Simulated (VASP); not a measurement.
# TlSe2 (R3m) in VASP: relaxation of cell and atoms with PBE

Aim: the relaxation of cell and atoms of TlSe2 with PBE.

Program: VASP 6.6.1. These are calculated values, not measurements. Logs are shortened: lines on timing, memory, paths and dates and some standing lists are left out, and cuts for length are marked.

### 1 The cell of the first run

Symmetry: R3m, No. 160, trigonal system. The conventional cell has a = 4.044 Å, b = 4.044 Å, c = 16.702 Å, α = 90.00°, β = 90.00°, γ = 120.00°. Tl (site symmetry 3m) has 7 Se at 2.91 to 3.82 Å and 6 Tl at 4.04 Å within 4.1 Å. Se (site symmetry 3m) has 4 Tl at 2.91 to 3.82 Å and 10 Se at 3.08 to 4.04 Å within 4.1 Å. Se (site symmetry 3m) has 3 Tl at 2.96 Å and 10 Se at 3.08 to 4.04 Å within 4.1 Å.

### 2 Relaxation of cell and atoms, PBE

The input, INCAR:

```
SYSTEM = TlSe2
PREC = Accurate
ENCUT = 600
EDIFF = 1E-6
ISMEAR = 0
SIGMA = 0.1
LREAL = .FALSE.
LASPH = .TRUE.
NELM = 60
ALGO = Normal
ISIF = 3
LWAVE = .FALSE.
LCHARG = .FALSE.
GGA = PE
IBRION = 2
NSW = 100
EDIFFG = -0.01
```

The input, KPOINTS:

```
regular mesh
0
G
  12 12 12
  0 0 0
```

The input, POSCAR:

```
TlSe2
1.0
    2.0219648741      1.1673819644      5.5673440324
   -2.0219648741      1.1673819644      5.5673440324
    0.0000000000     -2.3347639287      5.5673440324
Tl Se
1 2
Direct
    0.9984453478      0.9984453478      0.9984453478
    0.2273708520      0.2273708520      0.2273708520
    0.4408838001      0.4408838001      0.4408838001
```

Potentials or basis: VASP PAW PBE potentials, release 64 (Tl_d, Se).

Started as:

```
> cat potpaw_PBE.64/Tl_d/POTCAR potpaw_PBE.64/Se/POTCAR > POTCAR
> mpirun -np 1 vasp_std > vasp.out
```

OUTCAR:

```text
SYSTEM = TlSe2
   PREC = Accurate
   ENCUT = 600
   EDIFF = 1E-6
   ISMEAR = 0
   LREAL = .FALSE.
   LASPH = .TRUE.
   NELM = 60
   ISIF = 3
   GGA = PE
   IBRION = 2
   NSW = 100
   EDIFFG = -0.01

 ion  position               nearest neighbor table
   1  0.998  0.998  0.998-   2 2.91   2 2.91   2 2.91   3 2.96   3 2.96   3 2.96
   2  0.227  0.227  0.227-   1 2.91   1 2.91   1 2.91
   3  0.441  0.441  0.441-   1 2.96   1 2.96   1 2.96

  LATTYP: Found a trigonal (rhomboedric) cell.
 ALAT       =     6.0370888827
 COS(alpha) =     0.7756520687

  Lattice vectors:

 A1 = (   2.0219648741,   1.1673819644,   5.5673440324)
 A2 = (  -2.0219648741,   1.1673819644,   5.5673440324)
 A3 = (   0.0000000000,  -2.3347639287,   5.5673440324)

Analysis of symmetry for initial positions (statically):
=====================================================================
 Subroutine PRICEL returns:
 Original cell was already a primitive cell.

 Routine SETGRP: Setting up the symmetry group for a
 trigonal (rhombohedral) supercell.

 Subroutine GETGRP returns: Found  6 space group operations
 (whereof  6 operations were pure point group operations)
 out of a pool of 12 trial point group operations.

The static configuration has the point symmetry C_3v.

Analysis of symmetry for dynamics (positions and initial velocities):
=====================================================================
 Subroutine PRICEL returns:
 Original cell was already a primitive cell.

 Routine SETGRP: Setting up the symmetry group for a
 trigonal (rhombohedral) supercell.

 Subroutine GETGRP returns: Found  6 space group operations
 (whereof  6 operations were pure point group operations)
 out of a pool of 12 trial point group operations.

The dynamic configuration has the point symmetry C_3v.

 Subroutine INISYM returns: Found  6 space group operations
 (whereof  6 operations are pure point group operations),
 and found     1 'primitive' translations

----------------------------------------------------------------------------------------

                                     Primitive cell

  volume of cell :      78.8471

  direct lattice vectors                    reciprocal lattice vectors
     2.021964874  1.167381964  5.567344032     0.247284217  0.142769609  0.059872954
    -2.021964874  1.167381964  5.567344032    -0.247284217  0.142769609  0.059872954
     0.000000000 -2.334763929  5.567344032     0.000000000 -0.285539218  0.059872954

  length of vectors
     6.037088883  6.037088883  6.037088883     0.291748892  0.291748892  0.291748892

  position of ions in fractional coordinates (direct lattice)
     0.998445348  0.998445348  0.998445348
     0.227370852  0.227370852  0.227370852
     0.440883800  0.440883800  0.440883800

  ion indices of the primitive-cell ions
   primitive index   ion index
                 1           1
                 2           2
                 3           3

----------------------------------------------------------------------------------------

 KPOINTS: regular mesh

Automatic generation of k-mesh.
 Grid dimensions read from file:
 generate k-points for:   12   12   12

 Generating k-lattice:

  Cartesian coordinates                     Fractional coordinates (reciprocal lattice)
     0.020607018  0.011897467  0.004989413     0.083333333  0.000000000  0.000000000
    -0.020607018  0.011897467  0.004989413     0.000000000  0.083333333  0.000000000
     0.000000000 -0.023794935  0.004989413     0.000000000  0.000000000  0.083333333

  Length of vectors
     0.024312408  0.024312408  0.024312408

  Shift w.r.t. Gamma in fractional coordinates (k-lattice)
     0.000000000  0.000000000  0.000000000

 Subroutine IBZKPT returns following result:
 ===========================================

 Found    189 irreducible k-points:

 Following reciprocal coordinates:
            Coordinates               Weight
  0.000000  0.000000  0.000000      1.000000
  0.083333 -0.000000 -0.000000      6.000000
  0.166667 -0.000000 -0.000000      6.000000
  0.250000  0.000000 -0.000000      6.000000
  0.333333 -0.000000 -0.000000      6.000000
  0.416667 -0.000000 -0.000000      6.000000
[... 16 lines left out ...]
  0.500000  0.166667 -0.000000     12.000000
 -0.416667  0.166667  0.000000     12.000000
 [... further k-points ...]
   k-points           NKPTS =    189   k-points in BZ     NKDIM =    189   number of bands    NBANDS=     16
   number of dos      NEDOS =    301   number of ions     NIONS =      3
   total plane-waves  NPLWV = 110592
   dimension x,y,z NGX =    48 NGY =   48 NGZ =   48
   dimension x,y,z NGXF=    96 NGYF=   96 NGZF=   96
   ions per type =               1   2
   NGX,Y,Z   is equivalent  to a cutoff of  13.22, 13.22, 13.22 a.u.
   NGXF,Y,Z  is equivalent  to a cutoff of  26.44, 26.44, 26.44 a.u.
 SYSTEM =  TlSe2
   PREC   = accura    normal or accurate (medium, high low for compatibility)
   ISTART =      0    job   : 0-new  1-cont  2-samecut
   ICHARG =      2    charge: 1-file 2-atom 10-const
   ISPIN  =      1    spin polarized calculation?
   LNONCOLLINEAR =      F non collinear calculations
   LSORBIT =      F    spin-orbit coupling
   LASPH  =      T    aspherical Exc in radial PAW
   ENCUT  =  600.0 eV  44.10 Ry    6.64 a.u.  12.06 12.06 12.06*2*pi/ulx,y,z
   NELM   =     60;   NELMIN=  2; NELMDL= -5     # of ELM steps
   EDIFF  = 0.1E-05   stopping-criterion for ELM
   LREAL  =      F    real-space projection
   EDIFFG = -.1E-01   stopping-criterion for IOM
   NSW    =    100    number of steps for IOM
   IBRION =      2    ionic relax: 0-MD 1-quasi-New 2-CG
   NFREE  =      1    steps in history (QN), initial steepest desc. (CG)
   ISIF   =      3    stress and relaxation
   ISYM   =      2    0-nonsym 1-usesym 2-fastsym
   POTIM  = 0.5000    time-step for ionic-motion
   TEBEG  =    0.0;   TEEND  =   0.0 temperature during run
   PSTRESS=    0.0 pullay stress
   NELECT =      25.0000    total number of electrons
   NUPDOWN=      -1.0000    fix difference up-down
   EMIN   =  10.00;   EMAX   =-10.00  energy-range for DOS
   EFERMI =   0.00;   METHOD = LEGACY
   ISMEAR =     0;   SIGMA  =   0.10  broadening in eV -4-tet -1-fermi 0-gaus
   EFERMI_NEDOS =   21; number of points for ismear=-14 and -15
   IALGO  =     38    algorithm
   IMIX   =      4    mixing-type and parameters
     AMIX     =   0.40;   BMIX     =  1.00
     AMIX_MAG =   1.60;   BMIX_MAG =  1.00
  volume/ion in A,a.u.               =      26.28       177.36
  Fermi-wavevector in a.u.,A,eV,Ry     =   1.116331  2.109559 16.955502  1.246194
  Thomas-Fermi vector in A             =   2.252944
   LORBIT       =      0    0 simple, 1 ext, 2 COOP (PROOUT), +10 PAW based schemes
   GGA     = PE    functional components
   LHFCALC =     F    Hartree Fock is set to
   AEXX    =    0.0000 exact exchange contribution
   IVDW    =     0    specifies the selected vdW correction
   LEPSILON=     F    determine dielectric tensor
   LRPA    =     F    only Hartree local field effects (RPA)
 conjugate gradient relaxation of ions
 non-spin polarized calculation
 Gauss-broadening in eV      SIGMA  =   0.10
  energy-cutoff  :      600.00
  volume of cell :       78.85
 maximum number of plane-waves:      2649
   NGX = 25   NGY = 25   NGZ = 25

--------------------------------------- Ionic step        1  -------------------------------------------

 number of electron      25.0000001 magnetization

 Free energy of the ion-electron system (eV)
  ---------------------------------------------------
  ext. energy  EPLUGINS =         0.00000000
  ---------------------------------------------------
  free energy    TOTEN  =        -8.87209624 eV

  energy without entropy =       -8.85853973  energy(sigma->0) =       -8.86531798

------------------------ aborting loop because EDIFF is reached ----------------------------------------

  FORCE on cell =-STRESS in cart. coord.  units (eV):
  Direction    XX          YY          ZZ          XY          YZ          ZX
  --------------------------------------------------------------------------------------
  -------------------------------------------------------------------------------------
  Total        0.0164464      0.0164464     -0.0681267      0.0000000     -0.0000000     -0.0000000
  in kB        0.3341913      0.3341913     -1.3843377      0.0000000     -0.0000000     -0.0000000
  external PRESSURE =      -0.2386517 kB  Pullay stress =       0.0000000 kB
[... 96 lines left out ...]
  energy  without entropy=       -8.8587353020  energy(sigma->0) =       -8.86559615

--------------------------------------- Ionic step        4  -------------------------------------------

 number of electron      25.0000001 magnetization

 Free energy of the ion-electron system (eV)
  ---------------------------------------------------
  ext. energy  EPLUGINS =         0.00000000
  ---------------------------------------------------
  free energy    TOTEN  =        -8.87251511 eV

  energy without entropy =       -8.85869477  energy(sigma->0) =       -8.86560494

 E-fermi :   4.1099     XC(G=0):  -9.6186

 val. band max:        4.1074847345   @ k =  -0.4167   0.4167   0.0000
 cond. band min:       4.1173989667   @ k =   0.3333   0.3333   0.2500
 fundamental gap:      0.0099142322
 Fermi energy:         4.1099113855

 k-point     1 :       0.0000    0.0000    0.0000
  band No.  band energies     occupation
      1      -9.8235      2.00000
      2      -7.5076      2.00000
      3      -6.9294      2.00000
      4      -6.9294      2.00000
      5      -6.8966      2.00000
      6      -6.8430      2.00000
[... 8 lines left out ...]
     15       9.4806      0.00000
     16       9.6855      0.00000
[... 420 lines left out ...]
  band No.  band energies     occupation
      1      -8.7918      2.00000
      2      -8.2871      2.00000
      3      -6.9186      2.00000
      4      -6.8428      2.00000
      5      -6.7815      2.00000
      6      -6.6672      2.00000
[... 8 lines left out ...]
     15       7.9851      0.00000
     16       9.4404      0.00000

 [... further k-points ...]

------------------------ aborting loop because EDIFF is reached ----------------------------------------

  FORCE on cell =-STRESS in cart. coord.  units (eV):
  Direction    XX          YY          ZZ          XY          YZ          ZX
  --------------------------------------------------------------------------------------
  -------------------------------------------------------------------------------------
  Total       -0.0200864     -0.0200864     -0.0128328     -0.0000000     -0.0000000     -0.0000000
  in kB       -0.4077676     -0.4077676     -0.2605152     -0.0000000     -0.0000000     -0.0000000
  external PRESSURE =      -0.3586834 kB  Pullay stress =       0.0000000 kB
[... 18 lines left out ...]
  FREE ENERGIE OF THE ION-ELECTRON SYSTEM (eV)
  ---------------------------------------------------
  free  energy   TOTEN  =        -8.8725151122 eV

  energy  without entropy=       -8.8586947688  energy(sigma->0) =       -8.86560494

 reached required accuracy - stopping structural energy minimisation
```

Wall time 17 min (1 thread of Intel Xeon 8259CL, shared host); peak memory 0.56 GiB.

What came out:

| Item | Value |
| --- | --- |
| Free energy | -8.8725 eV |
| Relaxed volume | 26.31 Å³/atom |
| Relaxed cell | a = 6.024 Å, b = 6.024 Å, c = 6.024 Å, α = 39.30°, β = 39.30°, γ = 39.30° |
| Space group after relaxing (to 0.1 Å) | R3m (No. 160) |
| Energy gained by relaxing | 0.1 meV/atom |
| Ionic steps | 4 |
| Pressure after relaxing | 0.0 GPa |
| Largest force after relaxing | 0.008 eV/Å |
| Band gap on the k mesh | zero (an odd number of electrons rules out a gap without spin polarisation) |

Forces in eV/Å, atoms in the order of the input:
```
Tl   0.000  0.000  0.006
Se   0.000  0.000 -0.008
Se   0.000  0.000  0.002
```

Step by step:
```csv
step,energy change (eV),largest force (eV/Å),pressure (GPa),volume (Å³)
1,0.0000,0.0405,-0.02,78.85
2,-0.0002,0.0324,0.01,78.80
3,-0.0004,0.0157,0.09,78.71
4,-0.0004,0.0080,-0.04,78.92
```

Final structure:
```yaml
crystal:
  lattice:
    - [2.02586, 1.16963, 5.55124]
    - [-2.02586, 1.16963, 5.55124]
    - [0.00000, -2.33926, 5.55124]
  atoms:
    - { symbol: Tl, position: [0.99799, 0.99799, 0.99799] }
    - { symbol: Se, position: [0.22731, 0.22731, 0.22731] }
    - { symbol: Se, position: [0.44139, 0.44139, 0.44139] }
```

Caveat: spin-orbit coupling is left out, which moves the levels of the heavy elements; an odd number of electrons without spin polarisation forces a metal; a magnetic or distorted state may lie lower.
